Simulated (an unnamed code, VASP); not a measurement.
# BaH4 in VASP and in the unnamed code

```
CELL_PARAMETERS angstrom
-1.80652 1.80652 3.13092
1.80652 -1.80652 3.13092
1.80652 1.80652 -3.13092
ATOMIC_POSITIONS crystal
Ba 0.00000 0.00000 0.00000
H 0.75000 0.25000 0.50000
H 0.25000 0.75000 0.50000
H 0.36749 0.36749 0.00000
H 0.63251 0.63251 0.00000
```

Alike in both runs: task single point; functional PBEsol; k mesh 10 × 10 × 10; occupations gaussian, width 0.03 eV; no spin polarisation.

|  | VASP | unnamed code |
| --- | --- | --- |
| version | VASP 6.6.1 | unnamed code |
| potentials or method | VASP PAW PBE potentials, release 64 (Ba_sv, H) | scalar-relativistic, plane waves, PAW |
| plane-wave cutoff (eV) | 500 | 600 |
| valence electrons in the cell | 14 | 14 |

The unnamed code gave:

| Property | Result |
| --- | --- |
| gap on the k mesh at the Fermi level (eV) | none |
| pressure (GPa) | 18.2 |
| traceless stress, the component that is largest in VASP (GPa) | 10.66 |
| rms of the force components (eV/Å) | 0.505 |

Task: Which values does VASP return?

Result: gap on the k mesh at the Fermi level (eV): none; pressure (GPa): 21.1; traceless stress, the component that is largest in VASP (GPa): 10.59; rms of the force components (eV/Å): 0.512.

VASP's potentials were made for PBE, not for PBEsol. Atom by atom the forces differ by 0.008 eV/Å (rms over components). A gap of «none» marks a metal or a gap that the smearing closes. With one functional, cell and mesh, what is left measures potentials, basis and numerics.

Spin-orbit coupling is off throughout.

Run times:

- unnamed code: 5.5 s of wall time on 1 thread of an Intel Xeon at 2.3 GHz, started by `dft run input.yaml --threads 1 --pin off --max-ram 2867MiB --backend cpu --events-out ev --progress --plain --runs-dir out`.

Each time is that of a single run on a shared host, so it is rough. A time includes anything else that the run computed. The unnamed code was a development build. These times show the scale of the cost.
